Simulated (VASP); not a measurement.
# BP in VASP: single point with PBE

Aim: the single point of BP with PBE.

All numbers are computed with VASP 6.6.1; they aren't measurements. Logs are shortened: lines on timing, memory, paths and dates and some standing lists are left out, and cuts for length are marked.

## Step 1: The cell of the first run

The cell holds a slab with vacuum, 8 atoms: a = 6.376 Å, b = 6.376 Å, c = 21.480 Å, α = 90.00°, β = 90.00°, γ = 120.00°.

## Step 2: Single point, PBE

INCAR reads:

```
  PREC = Accurate
  ENCUT = 420
  EDIFF = 1E-6
  ISMEAR = 0
  SIGMA = 0.04
  LREAL = False
  LASPH = True
  NELM = 120
  ALGO = Normal
  ISIF = 2
  LWAVE = False
  LCHARG = False
  LDIPOL = True
  IDIPOL = 3
  DIPOL = 0.5 0.5 0.670
  GGA = PE
  NBANDS = 26
  GGA_COMPAT = False
  NELMDL = -8
```

KPOINTS reads:

```
regular mesh
0
Gamma
  6 6 1
```

POSCAR reads:

```
BP
1.0
    0.0000000000      6.3764226927      0.0000000000
   -5.5221440372     -3.1882113464      0.0000000000
    0.0000000000      0.0000000000     21.4800000000
B P
4 4
Direct
    0.1666666667      0.3333333333      0.6699101268
    0.1666941962      0.8333404785      0.6699102475
    0.6666782519      0.3333288728      0.6699384399
    0.6666741599      0.8333131580      0.6699103282
    0.3333506701      0.1666750456      0.6698490586
    0.3333451344      0.6666623318      0.6699134919
    0.8333322315      0.1666552983      0.6698491067
    0.8333519888      0.6666564801      0.6698491520
```

Potentials or basis: VASP PAW PBE potentials, release 64 (B, P).

The run is started by

```
cat potpaw_PBE.64/B/POTCAR potpaw_PBE.64/P/POTCAR > POTCAR
mpirun -np 1 vasp_std > vasp.out
```

OUTCAR:

```text
PREC = Accurate
   ENCUT = 420
   EDIFF = 1E-6
   ISMEAR = 0
   LREAL = False
   LASPH = True
   NELM = 120
   ISIF = 2
   GGA = PE
   NELMDL = -8

 ion  position               nearest neighbor table
   1  0.167  0.333  0.670-   6 1.84   7 1.84   5 1.84
   2  0.167  0.833  0.670-   6 1.84   5 1.84   8 1.84
   3  0.667  0.333  0.670-   7 1.84   5 1.84   8 1.84
   4  0.667  0.833  0.670-   6 1.84   8 1.84   7 1.84
   5  0.333  0.167  0.670-   3 1.84   2 1.84   1 1.84
   6  0.333  0.667  0.670-   1 1.84   4 1.84   2 1.84
   7  0.833  0.167  0.670-   3 1.84   1 1.84   4 1.84
   8  0.833  0.667  0.670-   3 1.84   4 1.84   2 1.84

  LATTYP: Found a hexagonal cell.
 ALAT       =     6.3764226927
 C/A-ratio  =     3.3686599893

  Lattice vectors:

 A1 = (   0.0000000000,   6.3764226927,   0.0000000000)
 A2 = (  -5.5221440372,  -3.1882113464,   0.0000000000)
 A3 = (   0.0000000000,   0.0000000000,  21.4800000000)

Analysis of symmetry for initial positions (statically):
=====================================================================
 Subroutine PRICEL returns:
 Original cell was already a primitive cell.

 Routine SETGRP: Setting up the symmetry group for a
 hexagonal supercell.

 Subroutine GETGRP returns: Found  3 space group operations
 (whereof  1 operations were pure point group operations)
 out of a pool of 24 trial point group operations.

The static configuration has the point symmetry C_1 .
 The point group associated with its full space group is C_3 .

Analysis of symmetry for dynamics (positions and initial velocities):
=====================================================================
 Subroutine PRICEL returns:
 Original cell was already a primitive cell.

 Routine SETGRP: Setting up the symmetry group for a
 hexagonal supercell.

 Subroutine GETGRP returns: Found  3 space group operations
 (whereof  1 operations were pure point group operations)
 out of a pool of 24 trial point group operations.

The dynamic configuration has the point symmetry C_1 .
 The point group associated with its full space group is C_3 .

 Subroutine INISYM returns: Found  3 space group operations
 (whereof  1 operations are pure point group operations),
 and found     1 'primitive' translations

----------------------------------------------------------------------------------------

                                     Primitive cell

  volume of cell :     756.3435

[... 95 lines left out ...]
   NUPDOWN=      -1.0000    fix difference up-down
   EMIN   =  10.00;   EMAX   =-10.00  energy-range for DOS
   EFERMI =   0.00;   METHOD = LEGACY
   ISMEAR =     0;   SIGMA  =   0.04  broadening in eV -4-tet -1-fermi 0-gaus
   EFERMI_NEDOS =   21; number of points for ismear=-14 and -15
   IALGO  =     38    algorithm
   IMIX   =      4    mixing-type and parameters
     AMIX     =   0.40;   BMIX     =  1.00
     AMIX_MAG =   1.60;   BMIX_MAG =  1.00
  volume/ion in A,a.u.               =      94.54       638.01
  Fermi-wavevector in a.u.,A,eV,Ry     =   0.570451  1.077996  4.427533  0.325415
  Thomas-Fermi vector in A             =   1.610509
   LORBIT       =      0    0 simple, 1 ext, 2 COOP (PROOUT), +10 PAW based schemes
   GGA     = PE    functional components
   LHFCALC =     F    Hartree Fock is set to
   AEXX    =    0.0000 exact exchange contribution
   IVDW    =     0    specifies the selected vdW correction
   LEPSILON=     F    determine dielectric tensor
   LRPA    =     F    only Hartree local field effects (RPA)
 non-spin polarized calculation
 Gauss-broadening in eV      SIGMA  =   0.04
  energy-cutoff  :      420.00
  volume of cell :      756.34
 maximum number of plane-waves:     14867
 NGX is ok and might be reduce to    48
   NGX = 21   NGY = 21   NGZ = 71

 dipolmoment           0.000000      0.000000     -0.000002 electrons x Angstroem

 number of electron      32.0000006 magnetization

 dipolmoment           0.000000      0.000000      0.000100 electrons x Angstroem

 Free energy of the ion-electron system (eV)
  ---------------------------------------------------
  ext. energy  EPLUGINS =         0.00000000
  ---------------------------------------------------
  free energy    TOTEN  =       -48.66022915 eV

  energy without entropy =      -48.66022915  energy(sigma->0) =      -48.66022915

 E-fermi :  -3.3886     XC(G=0):  -2.0092

 val. band max:       -3.5814770629   @ k =   0.3333   0.3333   0.0000
 cond. band min:      -2.6989472880   @ k =   0.3333   0.3333   0.0000
 fundamental gap:      0.8825297749
 Fermi energy:        -3.3885803169

 k-point     1 :       0.0000    0.0000    0.0000
  band No.  band energies     occupation
      1     -17.3774      2.00000
      2     -14.5239      2.00000
      3     -14.5237      2.00000
      4     -14.5237      2.00000
      5     -11.9751      2.00000
      6     -11.9751      2.00000
[... 221 lines left out ...]
     25       1.8327      0.00000
     26       1.8328      0.00000

------------------------ aborting loop because EDIFF is reached ----------------------------------------

 vacuum level on the upper side and lower side of the slab       (xc-potential included)        -0.116        -0.114

  FORCE on cell =-STRESS in cart. coord.  units (eV):
  Direction    XX          YY          ZZ          XY          YZ          ZX
  --------------------------------------------------------------------------------------
  -------------------------------------------------------------------------------------
  Total        3.2052262      3.2052262     -0.0162958      0.0000000      0.0000000      0.0000000
  in kB        6.7896933      6.7896933     -0.0345198      0.0000000      0.0000000      0.0000000
  external PRESSURE =       4.5149556 kB  Pullay stress =       0.0000000 kB

 VOLUME and BASIS-vectors are now :
 -----------------------------------------------------------------------------
  energy-cutoff  :      420.00
  volume of cell :      756.34
      direct lattice vectors                 reciprocal lattice vectors
     0.000000000  6.376422693  0.000000000    -0.090544542  0.156827746  0.000000000
    -5.522144037 -3.188211346  0.000000000    -0.181089083  0.000000000  0.000000000
     0.000000000  0.000000000 21.480000000     0.000000000  0.000000000  0.046554935

 POSITION                                       TOTAL-FORCE (eV/Angst)
 -----------------------------------------------------------------------------------
     -1.84071      0.00000     14.38967         0.000955      0.000838     -0.002043
     -4.60183     -1.59395     14.38967         0.000248     -0.001247     -0.002043
     -1.84069      3.18830     14.39028         0.000000      0.000000     -0.005256
     -4.60168      1.59422     14.38967        -0.001204      0.000408     -0.002043
     -0.92040      1.59419     14.38836         0.000460     -0.001197      0.003484
     -3.68141      0.00009     14.38974         0.000000      0.000000      0.000932
     -0.92029      4.78235     14.38836         0.000807      0.000996      0.003484
     -3.68137      3.18836     14.38836        -0.001266      0.000200      0.003484
 -----------------------------------------------------------------------------------
    total drift:                               -0.000429     -0.000384      0.000362

  FREE ENERGIE OF THE ION-ELECTRON SYSTEM (eV)
  ---------------------------------------------------
  free  energy   TOTEN  =       -48.6602291544 eV

  energy  without entropy=      -48.6602291544  energy(sigma->0) =      -48.66022915

 vacuum level on the upper side and lower side of the slab         1.408         1.409
```

OSZICAR:

```text
N       E                     dE             d eps       ncg     rms          rms(c)
DAV:   1     0.212933484681E+03    0.21293E+03   -0.84527E+03   440   0.694E+02
DAV:   2    -0.180556650169E+02   -0.23099E+03   -0.22151E+03   692   0.156E+02
DAV:   3    -0.513254456292E+02   -0.33270E+02   -0.33008E+02   544   0.683E+01
[... 17 lines left out ...]
DAV:  21    -0.486602090006E+02   -0.31371E-04   -0.10919E-06   434   0.306E-03    0.568E-03
DAV:  22    -0.486602223290E+02   -0.13328E-04   -0.28318E-07   322   0.187E-03    0.641E-04
DAV:  23    -0.486602274207E+02   -0.50917E-05   -0.16340E-07   312   0.112E-03    0.811E-04
DAV:  24    -0.486602287632E+02   -0.13426E-05   -0.30174E-08   336   0.478E-04    0.303E-04
DAV:  25    -0.486602291544E+02   -0.39114E-06   -0.72935E-09   310   0.278E-04
   1 F= -.48660229E+02 E0= -.48660229E+02  d E =-.996279E-13
```

Run time: 3.8 min. Hardware: 1 thread of Intel Xeon (Emerald Rapids), shared host; peak memory 0.68 GiB.

What came out:

- Free energy: -48.6602 eV
- Largest force: 0.005 eV/Å
- Band gap on the k mesh: 0.88 eV

Forces on the atoms (eV/Å):
```
B    0.001  0.001 -0.002
B    0.000 -0.001 -0.002
B    0.000  0.000 -0.005
B   -0.001  0.000 -0.002
P    0.000 -0.001  0.003
P    0.000  0.000  0.001
P    0.001  0.001  0.003
P   -0.001  0.000  0.003
```
